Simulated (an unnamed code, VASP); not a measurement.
# W3O: VASP beside the unnamed code

Contents of INCAR:

```
SYSTEM = W3O
  PREC = Accurate
  ENCUT = 520
  EDIFF = 1E-7
  ISMEAR = 0
  SIGMA = 0.15
  LREAL = .False.
  LASPH = .True.
  NELM = 60
  ALGO = Normal
  ISIF = 2
  LWAVE = .False.
  LCHARG = .False.
  GGA = PS
  NBANDS = 58
```

Contents of KPOINTS:

```
Automatic mesh
0
Gamma
  8 8 8
  0 0 0
```

Contents of POSCAR:

```
W3O
1.0
    4.8313496660      0.0000000000      0.0000000000
    0.0000000000      4.8313496660      0.0000000000
    0.0000000000      0.0000000000      4.8313496660
W O
6 2
Direct
    0.4993973592      0.7500000000      0.0000000000
    0.0006026408      0.4993973592      0.7500000000
    0.2500000000      0.0006026408      0.5000000000
    0.4993973592      0.2500000000      0.0000000000
    0.0006026408      0.4993973592      0.2500000000
    0.7500000000      0.0006026408      0.5000000000
    0.4762168214      0.4762168214      0.5000000000
    0.0237831786      0.0237831786      0.0000000000
```

Input for the unnamed code:

```yaml
crystal:
  lattice:
    - [4.831349666, 0.0, 0.0]
    - [0.0, 4.831349666, 0.0]
    - [0.0, 0.0, 4.831349666]
  atoms:
    - { symbol: W, position: [0.4993973592, 0.75, 0.0] }
    - { symbol: W, position: [0.0006026408, 0.4993973592, 0.75] }
    - { symbol: W, position: [0.25, 0.0006026408, 0.5] }
    - { symbol: W, position: [0.4993973592, 0.25, 0.0] }
    - { symbol: W, position: [0.0006026408, 0.4993973592, 0.25] }
    - { symbol: W, position: [0.75, 0.0006026408, 0.5] }
    - { symbol: O, position: [0.4762168214, 0.4762168214, 0.5] }
    - { symbol: O, position: [0.0237831786, 0.0237831786, 0.0] }
basis:
  ecutwfc: 420
kpoints:
  mp_grid: { grid: [8, 8, 8] }
hamiltonian:
  xc: pbesol
scf:
  occupations: { method: gaussian, width: 0.15 }
output:
  forces: true
  stress: true
  eigenvalues: true
```

Change from the starting cell: mode 1 (-297.1 1/cm) frozen in, largest displacement +0.163 Å.

Alike in both runs: task single point; functional PBEsol; k mesh 8 × 8 × 8; occupations gaussian, width 0.15 eV; no spin polarisation.

|  | VASP | unnamed code |
| --- | --- | --- |
| version | VASP 6.6.1 | unnamed code |
| potentials or method | VASP PAW PBE potentials, release 64 (W_sv, O) | scalar-relativistic, plane waves, PAW |
| plane-wave cutoff (eV) | 520 | 420 |
| valence electrons in the cell | 96 | 96 |

|  | VASP | unnamed code | unnamed code less VASP |
| --- | --- | --- | --- |
| gap on the k mesh at the Fermi level (eV) | none | none | - |
| pressure (GPa) | 1.2 | 0.1 | -1.05 |
| traceless stress, the component that is largest in VASP (GPa) | 0.43 | 0.44 | +0.015 |
| rms of the force components (eV/Å) | 0.245 | 0.254 | +0.0091 |

VASP's potentials were made for PBE, not for PBEsol. Atom by atom the forces differ by 0.010 eV/Å (rms over components). A gap of «none» marks a metal or a gap that the smearing closes.

Neither program's run includes spin-orbit coupling.

How long it took:

- unnamed code: 25 s of wall time on 2 threads of an Intel Xeon at 2.7 GHz, started by `dft run input.yaml --threads 2 --pin off --max-ram 5120MiB --backend cpu --events-out ev --progress --plain --runs-dir out`.

Each time is that of a single run on a host shared with other jobs, which can slow it. A time includes anything else that the run computed. The unnamed code was a development build. These times show the scale of the cost.
